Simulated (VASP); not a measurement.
Input of a VASP 6.6.1 run:

INCAR

```
SYSTEM = ZnS
PREC = Accurate
ENCUT = 500
EDIFF = 1E-7
ISMEAR = 0
SIGMA = 0.02
LREAL = .False.
LASPH = .True.
NELM = 120
ALGO = Normal
ISIF = 3
LWAVE = .False.
LCHARG = .False.
IBRION = 2
NSW = 100
EDIFFG = -0.002
GGA_COMPAT = .False.
NELMIN = 4
```

The input KPOINTS:

```
regular mesh
0
Gamma
  8 8 8
  0 0 0
```

Contents of POSCAR:

```
ZnS
1.0
    0.0000000000      2.6936828800      2.6936828800
    2.6936828800      0.0000000000      2.6936828800
    2.6936828800      2.6936828800      0.0000000000
Zn S
1 1
Direct
    0.0000000000      0.0000000000      0.0000000000
    0.7500000000      0.7500000000      0.7500000000
```

Potentials or basis: VASP PAW LDA potentials, release 64 (Zn, S).

Run with:

```console
$ cat potpaw_LDA.64/Zn/POTCAR potpaw_LDA.64/S/POTCAR > POTCAR
$ mpirun -np 1 vasp_std > vasp.out
```

Problem. Predict the relaxed volume.

Solution. 18.63 Å³/atom.

Problem. Estimate the band gap on the k mesh.

Solution. 2.15 eV.

Problem. Predict the space group after relaxing (to 0.1 Å).

Solution. F-43m (No. 216).

Problem. Predict the relaxed cell.

Solution. a = 3.749 Å, b = 3.749 Å, c = 3.749 Å, α = 60.00°, β = 60.00°, γ = 60.00°.

Final structure:
```yaml
crystal:
  lattice:
    - [0.00000, 2.65100, 2.65100]
    - [2.65100, 0.00000, 2.65100]
    - [2.65100, 2.65100, 0.00000]
  atoms:
    - { symbol: Zn, position: [0.00000, 0.00000, 0.00000] }
    - { symbol: S, position: [0.75000, 0.75000, 0.75000] }
```

Timing: the LDA cell relaxation behind this (2 atoms in its input) took 44 s on one MPI rank of Intel Xeon (Emerald Rapids). The host was shared, so the time is rough.
